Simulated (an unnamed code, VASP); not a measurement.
SrBr3: VASP beside the unnamed code

```
Sr Br
1.0
     0.00000    4.46241    4.46241
     4.46241    0.00000    4.46241
     4.46241    4.46241    0.00000
Sr Br
1 3
Direct
  0.00000 0.00000 0.00000
  0.25000 0.25000 0.25000
  0.75000 0.75000 0.75000
  0.50000 0.50000 0.50000
```

Change from the starting cell: species swapped into the CaEu3 type (Fm-3m, No. 225).

Alike in both runs: task relaxation of cell and atoms; functional PBE; k mesh 4 × 4 × 4; occupations gaussian, width 0.1 eV; no spin polarisation.

|  | VASP | unnamed code |
| --- | --- | --- |
| version | VASP 6.6.1 | unnamed code |
| potentials or method | VASP PAW PBE potentials, release 64 (Sr_sv, Br), cutoff 600 eV | scalar-relativistic, plane waves, PAW |
| valence electrons in the cell | 31 | 31 |

```csv
,VASP,unnamed code,unnamed code less VASP
"gap on the k mesh at the Fermi level, each at its own relaxed structure (eV)",none,none,-
relaxed volume (Å³/atom),30.04,30.30,+0.261
relaxed cell length with the largest relative difference (Å),5.539,5.555,+0.0160
```

A gap of «none» marks a metal or a gap that the smearing closes.

Noted on VASP's run: the volume moved by over 15 %.

Cost of the runs:

|  | VASP | unnamed code |
| --- | --- | --- |
| wall time | not given | 9.5 s |
| run on | 1 core | 1 thread |
| processor | AMD EPYC 9R45 (Zen 5) | Intel Xeon Platinum 8375C (Ice Lake) |
| launch command | `mpirun -np 1 vasp_std > vasp.out` | `dft run input.yaml --threads 1 --pin off --max-ram 2048MiB --backend cpu --events-out ev --progress --plain --runs-dir out` |

Each time is that of a single run on a host shared with other jobs, which can slow it. The unnamed code's time covers its whole relaxation, of 6 steps. The unnamed code was a development build. These times show the scale of the cost.
